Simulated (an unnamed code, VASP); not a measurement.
# One calculation of Sc, two programs

```
Sc
1.0
     5.22795    0.00000    0.00000
    -2.61397    4.52754    0.00000
     0.00000    0.00000    3.25949
Sc
3
Direct
  0.00000 0.00000 0.00000
  0.33333 0.66667 0.50000
  0.66667 0.33333 0.50000
```

Alike in both runs: task single point; functional r2SCAN; k mesh 8 × 8 × 11; occupations fermi-dirac, width 0.1 eV; no spin polarisation.

|  | VASP | unnamed code |
| --- | --- | --- |
| version | VASP 6.6.1 | unnamed code |
| potentials or method | VASP PAW PBE potentials, release 64 (Sc_sv) | plane waves (500 eV) with PAW, scalar-relativistic |
| plane-wave cutoff (eV) | 550 | 500 |
| valence electrons in the cell | 33 | 33 |

The unnamed code gave:

* pressure (GPa): -2.0
* traceless stress, the component that is largest in VASP (GPa): -0.13

Task: Estimate VASP's values.

Result: Pressure (GPa): -1.8; traceless stress, the component that is largest in VASP (GPa): -0.12.

VASP's potentials were made for PBE, not for r2SCAN.

How long it took:

- unnamed code: 28 s of wall time on 1 thread of an Intel Xeon Platinum 8259CL (Skylake/Cascade Lake), started by `dft run input.yaml --threads 1 --pin off --max-ram 3584MiB --backend cpu --events-out ev --progress --plain --runs-dir out`.

Each time is that of a single run on a host shared with other jobs, which can slow it. A time includes anything else that the run computed. The unnamed code was a development build. These times show the scale of the cost.
